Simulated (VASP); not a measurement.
# Ge in VASP: a series of runs

Ge is run at these levels: PBE; tasks: single point.

Everything below comes from runs of VASP 6.6.1. Logs are shortened: lines on timing, memory, paths and dates and some standing lists are left out, and cuts for length are marked.

## 1. The cell of the first run

The cell holds a slab with vacuum, 2 atoms: a = 4.100 Å, b = 4.100 Å, c = 23.800 Å, α = 90.00°, β = 90.00°, γ = 120.00°.

## 2. Single point, PBE

INCAR reads:

```
ALGO     = Normal         # electronic algorithm
DIPOL    = 0.5 0.5 0.462
EDIFF    = 1E-6           # SCF threshold, eV
ENCUT    = 410            # plane-wave cutoff, eV
GGA      = PE             # functional
GGA_COMPAT= F            
IDIPOL   = 3            
ISIF     = 2              # what is computed and relaxed
ISMEAR   = -4             # smearing method
LASPH    = T              # aspherical terms in the spheres
LCHARG   = F              # write CHGCAR
LDIPOL   = T            
LREAL    = F              # projectors in reciprocal space
LWAVE    = F              # write WAVECAR
NBANDS   = 21             # bands
NELM     = 120            # most SCF steps
NELMDL   = -8           
PREC     = Accurate       # precision mode
SIGMA    = 0.1            # smearing width, eV
```

KPOINTS reads:

```
k-points
0
Gamma
  12 12 1
```

POSCAR reads:

```
Ge
1.0
    4.1004436164      0.0000000000      0.0000000000
   -2.0502218082      3.5510883386      0.0000000000
    0.0000000000      0.0000000000     23.8000000000
Ge
2
Direct
    0.3333333333      0.6666666667      0.4621848740
    0.6666666667      0.3333333333      0.4621848740
```

Potentials or basis: VASP PAW PBE potentials, release 64 (Ge_d).

Run with:

```bash
cat potpaw_PBE.64/Ge_d/POTCAR > POTCAR
mpirun -np 1 vasp_std > vasp.out
```

OUTCAR:

```text
EDIFF = 1E-6
   ENCUT = 410
   GGA = PE
   ISIF = 2
   ISMEAR = -4
   LASPH = T
   LREAL = F
   NELM = 120
   NELMDL = -8
   PREC = Accurate

 ion  position               nearest neighbor table
   1  0.333  0.667  0.462-   2 2.37   2 2.37   2 2.37
   2  0.667  0.333  0.462-   1 2.37   1 2.37   1 2.37

  LATTYP: Found a hexagonal cell.
 ALAT       =     4.1004436164
 C/A-ratio  =     5.8042500340

  Lattice vectors:

 A1 = (   4.1004436164,   0.0000000000,   0.0000000000)
 A2 = (  -2.0502218082,   3.5510883386,   0.0000000000)
 A3 = (   0.0000000000,   0.0000000000,  23.8000000000)

Analysis of symmetry for initial positions (statically):
=====================================================================
 Subroutine PRICEL returns:
 Original cell was already a primitive cell.

 Routine SETGRP: Setting up the symmetry group for a
 hexagonal supercell.

 Subroutine GETGRP returns: Found 24 space group operations
 (whereof 12 operations were pure point group operations)
 out of a pool of 24 trial point group operations.

The static configuration has the point symmetry C_6v.
 The point group associated with its full space group is D_6h.

Analysis of symmetry for dynamics (positions and initial velocities):
=====================================================================
 Subroutine PRICEL returns:
 Original cell was already a primitive cell.

 Routine SETGRP: Setting up the symmetry group for a
 hexagonal supercell.

 Subroutine GETGRP returns: Found 24 space group operations
 (whereof 12 operations were pure point group operations)
 out of a pool of 24 trial point group operations.

The dynamic configuration has the point symmetry C_6v.
 The point group associated with its full space group is D_6h.

 Subroutine INISYM returns: Found 24 space group operations
 (whereof 12 operations are pure point group operations),
 and found     1 'primitive' translations

----------------------------------------------------------------------------------------

                                     Primitive cell

  volume of cell :     346.5527

  direct lattice vectors                    reciprocal lattice vectors
     4.100443616  0.000000000  0.000000000     0.243876052  0.140801904  0.000000000
    -2.050221808  3.551088339  0.000000000     0.000000000  0.281603808  0.000000000
     0.000000000  0.000000000 23.800000000     0.000000000  0.000000000  0.042016807

  length of vectors
     4.100443616  4.100443616 23.800000000     0.281603808  0.281603808  0.042016807

  position of ions in fractional coordinates (direct lattice)
     0.333333333  0.666666667  0.462184874
     0.666666667  0.333333333  0.462184874

  ion indices of the primitive-cell ions
   primitive index   ion index
                 1           1
                 2           2

----------------------------------------------------------------------------------------

 KPOINTS: k-points

Automatic generation of k-mesh.
 Grid dimensions read from file:
 generate k-points for:   12   12    1

 Generating k-lattice:

  Cartesian coordinates                     Fractional coordinates (reciprocal lattice)
     0.020323004  0.011733492  0.000000000     0.083333333  0.000000000  0.000000000
     0.000000000  0.023466984  0.000000000     0.000000000  0.083333333  0.000000000
     0.000000000  0.000000000  0.042016807     0.000000000  0.000000000  1.000000000

  Length of vectors
     0.023466984  0.023466984  0.042016807

  Shift w.r.t. Gamma in fractional coordinates (k-lattice)
     0.000000000  0.000000000  0.000000000

 TETIRR: Found     76 inequivalent tetrahedra from      864

 Subroutine IBZKPT returns following result:
 ===========================================

 Found     19 irreducible k-points:

 Following reciprocal coordinates:
            Coordinates               Weight
  0.000000  0.000000  0.000000      1.000000
  0.083333  0.000000  0.000000      6.000000
  0.166667  0.000000  0.000000      6.000000
  0.250000  0.000000  0.000000      6.000000
  0.333333  0.000000  0.000000      6.000000
  0.416667  0.000000  0.000000      6.000000
[... 11 lines left out ...]
  0.333333  0.250000  0.000000     12.000000
  0.333333  0.333333  0.000000      2.000000
   k-points           NKPTS =     19   k-points in BZ     NKDIM =     19   number of bands    NBANDS=     21
   number of dos      NEDOS =    301   number of ions     NIONS =      2
   total plane-waves  NPLWV = 125440
   dimension x,y,z NGX =    28 NGY =   28 NGZ =  160
   dimension x,y,z NGXF=    56 NGYF=   56 NGZF=  320
   ions per type =               2
   NGX,Y,Z   is equivalent  to a cutoff of  11.35, 11.35, 11.18 a.u.
   NGXF,Y,Z  is equivalent  to a cutoff of  22.70, 22.70, 22.35 a.u.
 SYSTEM =  unknown system
   PREC   = accura    normal or accurate (medium, high low for compatibility)
   ISTART =      0    job   : 0-new  1-cont  2-samecut
   ICHARG =      2    charge: 1-file 2-atom 10-const
   ISPIN  =      1    spin polarized calculation?
   LNONCOLLINEAR =      F non collinear calculations
   LSORBIT =      F    spin-orbit coupling
   LASPH  =      T    aspherical Exc in radial PAW
   ENCUT  =  410.0 eV  30.13 Ry    5.49 a.u.   6.77  6.77 39.29*2*pi/ulx,y,z
   NELM   =    120;   NELMIN=  2; NELMDL= -8     # of ELM steps
   EDIFF  = 0.1E-05   stopping-criterion for ELM
   LREAL  =      F    real-space projection
   EDIFFG = 0.1E-04   stopping-criterion for IOM
   NSW    =      0    number of steps for IOM
   IBRION =     -1    ionic relax: 0-MD 1-quasi-New 2-CG
   NFREE  =      0    steps in history (QN), initial steepest desc. (CG)
   ISIF   =      2    stress and relaxation
   ISYM   =      2    0-nonsym 1-usesym 2-fastsym
   POTIM  = 0.5000    time-step for ionic-motion
   TEBEG  =    0.0;   TEEND  =   0.0 temperature during run
   PSTRESS=    0.0 pullay stress
   NELECT =      28.0000    total number of electrons
   NUPDOWN=      -1.0000    fix difference up-down
   EMIN   =  10.00;   EMAX   =-10.00  energy-range for DOS
   EFERMI =   0.00;   METHOD = LEGACY
   ISMEAR =    -4;   SIGMA  =   0.10  broadening in eV -4-tet -1-fermi 0-gaus
   EFERMI_NEDOS =   21; number of points for ismear=-14 and -15
   IALGO  =     38    algorithm
   IMIX   =      4    mixing-type and parameters
     AMIX     =   0.40;   BMIX     =  1.00
     AMIX_MAG =   1.60;   BMIX_MAG =  1.00
  volume/ion in A,a.u.               =     173.28      1169.33
  Fermi-wavevector in a.u.,A,eV,Ry     =   0.707736  1.337426  6.815019  0.500890
  Thomas-Fermi vector in A             =   1.793864
   LORBIT       =      0    0 simple, 1 ext, 2 COOP (PROOUT), +10 PAW based schemes
   GGA     = PE    functional components
   LHFCALC =     F    Hartree Fock is set to
   AEXX    =    0.0000 exact exchange contribution
   IVDW    =     0    specifies the selected vdW correction
   LEPSILON=     F    determine dielectric tensor
   LRPA    =     F    only Hartree local field effects (RPA)
 non-spin polarized calculation
 Fermi weights with tetrahedron method witout Bloechl corrections
  energy-cutoff  :      410.00
  volume of cell :      346.55
 maximum number of plane-waves:      6556
 NGX is ok and might be reduce to    28
   NGX = 13   NGY = 13   NGZ = 79

 dipolmoment           0.000000      0.000000     -0.000000 electrons x Angstroem

 number of electron      28.0000045 magnetization

 dipolmoment           0.000000      0.000000      0.000002 electrons x Angstroem

 Free energy of the ion-electron system (eV)
  ---------------------------------------------------
  ext. energy  EPLUGINS =         0.00000000
  ---------------------------------------------------
  free energy    TOTEN  =        -7.81809468 eV

  energy without entropy =       -7.81809468  energy(sigma->0) =       -7.81809468

 E-fermi :  -3.4651     XC(G=0):  -1.8738

 val. band max:       -3.6519022958   @ k =   0.3333   0.2500   0.0000
 cond. band min:      -3.3837364042   @ k =   0.0833   0.0000   0.0000
 fundamental gap:      0.2681658915
 Fermi energy:        -3.4651144016

 k-point     1 :       0.0000    0.0000    0.0000
  band No.  band energies     occupation
      1     -28.4140      2.00000
      2     -28.3836      2.00000
      3     -28.3836      2.00000
      4     -28.3348      2.00000
      5     -28.3348      2.00000
      6     -28.2217      2.00000
[... 13 lines left out ...]
     20       1.3420      0.00000
     21       2.0131      0.00000

 k-point     2 :       0.0833    0.0000    0.0000
  band No.  band energies     occupation
      1     -28.4161      2.00000
      2     -28.3955      2.00000
      3     -28.3919      2.00000
      4     -28.3359      2.00000
      5     -28.3330      2.00000
      6     -28.2114      2.00000
[... 13 lines left out ...]
     20       1.4252      0.00000
     21       1.8835      0.00000

 k-point     3 :       0.1667    0.0000    0.0000
  band No.  band energies     occupation
      1     -28.4312      2.00000
      2     -28.4215      2.00000
      3     -28.3997      2.00000
      4     -28.3388      2.00000
      5     -28.3280      2.00000
      6     -28.1915      2.00000
[... 13 lines left out ...]
     20       1.3421      0.00000
     21       1.6740      0.00000
[... 337 lines left out ...]
 k-point    18 :       0.3333    0.2500    0.0000
  band No.  band energies     occupation
      1     -28.5447      2.00000
      2     -28.4348      2.00000
      3     -28.4096      2.00000
      4     -28.3563      2.00000
      5     -28.2770      2.00000
      6     -28.2431      2.00000
[... 13 lines left out ...]
     20       3.9587      0.00000
     21       4.1470      0.00000

 k-point    19 :       0.3333    0.3333    0.0000
  band No.  band energies     occupation
      1     -28.5502      2.00000
      2     -28.4211      2.00000
      3     -28.4211      2.00000
      4     -28.3576      2.00000
      5     -28.2601      2.00000
      6     -28.2601      2.00000
[... 13 lines left out ...]
     20       3.7747      0.00000
     21       3.7747      0.00000

------------------------ aborting loop because EDIFF is reached ----------------------------------------

 vacuum level on the upper side and lower side of the slab       (xc-potential included)        -0.008        -0.008

  FORCE on cell =-STRESS in cart. coord.  units (eV):
  Direction    XX          YY          ZZ          XY          YZ          ZX
  --------------------------------------------------------------------------------------
  -------------------------------------------------------------------------------------
  Total       -0.0878388     -0.0878388     -0.1104373      0.0000000     -0.0000000      0.0000000
  in kB       -0.4060950     -0.4060950     -0.5105720      0.0000000     -0.0000000      0.0000000
  external PRESSURE =      -0.4409207 kB  Pullay stress =       0.0000000 kB

 VOLUME and BASIS-vectors are now :
 -----------------------------------------------------------------------------
  energy-cutoff  :      410.00
  volume of cell :      346.55
      direct lattice vectors                 reciprocal lattice vectors
     4.100443616  0.000000000  0.000000000     0.243876052  0.140801904  0.000000000
    -2.050221808  3.551088339  0.000000000     0.000000000  0.281603808  0.000000000
     0.000000000  0.000000000 23.800000000     0.000000000  0.000000000  0.042016807

 POSITION                                       TOTAL-FORCE (eV/Angst)
 -----------------------------------------------------------------------------------
     -0.00000      2.36739     11.00000        -0.000000      0.000000      0.000000
      2.05022      1.18370     11.00000         0.000000      0.000000     -0.000000
 -----------------------------------------------------------------------------------
    total drift:                               -0.000000     -0.000000      0.000076

  FREE ENERGIE OF THE ION-ELECTRON SYSTEM (eV)
  ---------------------------------------------------
  free  energy   TOTEN  =        -7.8180946818 eV

  energy  without entropy=       -7.8180946818  energy(sigma->0) =       -7.81809468

 vacuum level on the upper side and lower side of the slab         1.257         1.257
```

It took 1.8 min on 1 thread of Intel Xeon 8481C, shared host; peak memory 0.37 GiB.

Results:

```yaml
Free_energy: -7.8181 eV
Band_gap_on_the_k_mesh: zero (bands 14 and 15 overlap by 1.47 eV)
```

Caveat: tetrahedron occupations give inexact forces and stress in metals.

## 3. Single point, PBE

INCAR reads:

```
PREC     = Accurate       # precision mode
ENCUT    = 410            # plane-wave cutoff, eV
EDIFF    = 1E-6           # SCF threshold, eV
ISMEAR   = -1             # smearing method
SIGMA    = 0.03           # smearing width, eV
LREAL    = F              # projectors in reciprocal space
LASPH    = T              # aspherical terms in the spheres
NELM     = 120            # most SCF steps
ALGO     = Normal         # electronic algorithm
ISIF     = 2              # what is computed and relaxed
LWAVE    = F              # write WAVECAR
LCHARG   = F              # write CHGCAR
LDIPOL   = T            
IDIPOL   = 3            
DIPOL    = 0.5 0.5 0.462
GGA      = PE             # functional
NBANDS   = 21             # bands
GGA_COMPAT= F            
NELMDL   = -8
```

KPOINTS reads:

```
regular mesh
0
Gamma
  12 12 1
```

POSCAR reads:

```
Ge
1.0
    4.0978746557      0.0000000000      0.0000000000
   -2.0489373279      3.5488635534      0.0000000000
    0.0000000000      0.0000000000     23.8000000000
Ge
2
Direct
    0.3333333333      0.6666666667      0.4621848740
    0.6666666667      0.3333333333      0.4621848740
```

Potentials or basis: VASP PAW PBE potentials, release 64 (Ge_d).

Run with:

```bash
cat potpaw_PBE.64/Ge_d/POTCAR > POTCAR
mpirun -np 1 vasp_std > vasp.out
```

It took 2.5 min on 1 thread of Intel Xeon (Emerald Rapids), shared host; peak memory 0.37 GiB.

It converged, with:

* Free energy: -7.8258 eV
* Band gap on the k mesh: zero (bands 14 and 15 overlap by 1.46 eV)

Levels at points of the mesh, in eV from the Fermi level:
| k point | band 11 | band 12 | band 13 | band 14 | band 15 | band 16 | band 17 | band 18 |
| --- | --- | --- | --- | --- | --- | --- | --- | --- |
| (0.00, 0.00, 0.00) | -11.80 | -2.65 | -1.43 | -1.43 | -1.14 | 3.36 | 3.36 | 3.42 |
| (0.50, 0.00, 0.00) | -9.83 | -8.00 | -2.89 | -0.65 | 0.56 | 1.13 | 6.14 | 6.49 |

## 4. Single point, PBE (plane stretched by 0.97)

INCAR reads:

```
SYSTEM = Ge
ALGO = Normal
DIPOL = 0.5 0.5 0.500
EDIFF = 1E-6
ENCUT = 410
GGA = PE
GGA_COMPAT = .False.
IDIPOL = 3
ISIF = 2
ISMEAR = -1
LASPH = .True.
LCHARG = .False.
LDIPOL = .True.
LREAL = .False.
LWAVE = .False.
NBANDS = 21
NELM = 120
NELMDL = -8
PREC = Accurate
SIGMA = 0.03
```

KPOINTS reads:

```
k-points
0
Gamma
  12 12 1
  0 0 0
```

POSCAR reads:

```
Ge
1.0
    3.9749384161      0.0000000000      0.0000000000
   -1.9874692080      3.4423976468      0.0000000000
    0.0000000000      0.0000000000     16.0000000000
Ge
2
Direct
    0.3333333333      0.6666666667      0.5000000000
    0.6666666667      0.3333333333      0.5000000000
```

Run with:

```bash
cat potpaw_PBE.64/Ge_d/POTCAR > POTCAR
mpirun -np 1 vasp_std > vasp.out
```

Wall time 74 s (1 thread of Intel Xeon 8481C, shared host); peak memory 0.28 GiB.

The run converged. Its results:

* Free energy: -7.7561 eV
* Band gap on the k mesh: zero (bands 14 and 15 overlap by 0.62 eV)

Levels at points of the mesh, in eV from the Fermi level:
| k point | band 10 | band 11 | band 12 | band 13 | band 14 | band 15 | band 16 | band 17 | band 18 | band 19 |
| --- | --- | --- | --- | --- | --- | --- | --- | --- | --- | --- |
| (0.00, 0.00, 0.00) | -24.95 | -12.49 | -3.19 | -1.63 | -1.63 | -0.58 | 3.05 | 3.30 | 3.30 | 4.22 |
| (0.50, 0.00, 0.00) | -24.87 | -10.33 | -8.46 | -3.27 | -1.02 | 0.52 | 0.87 | 5.96 | 6.31 | 6.81 |

Caveat: the cell differs from its parent crystal (plane stretched by 0.97).

## 5. Overview

```csv
cell,smearing,gap on the mesh (eV)
"a = 4.100, b = 4.100, c = 23.800 Å, angles 90.0, 90.0, 120.0°, 2 atoms",tetrahedron,none
"a = 4.098, b = 4.098, c = 23.800 Å, angles 90.0, 90.0, 120.0°, 2 atoms",fermi-dirac 0.03 eV,none
"a = 3.975, b = 3.975, c = 16.000 Å, angles 90.0, 90.0, 120.0°, 2 atoms",fermi-dirac 0.03 eV,none
```

Alike in all rows: task single point; level PBE; potentials or basis VASP PAW PBE potentials, release 64 (Ge_d); no spin polarisation; k mesh 12 × 12 × 1; cutoff (eV) 410.

Caveats: tetrahedron occupations give inexact forces and stress in metals (at least some runs).

Absolute energies hang on the potentials; compare differences alone.

The gap in the log of VASP goes by the Fermi energy; the results here count the filled bands.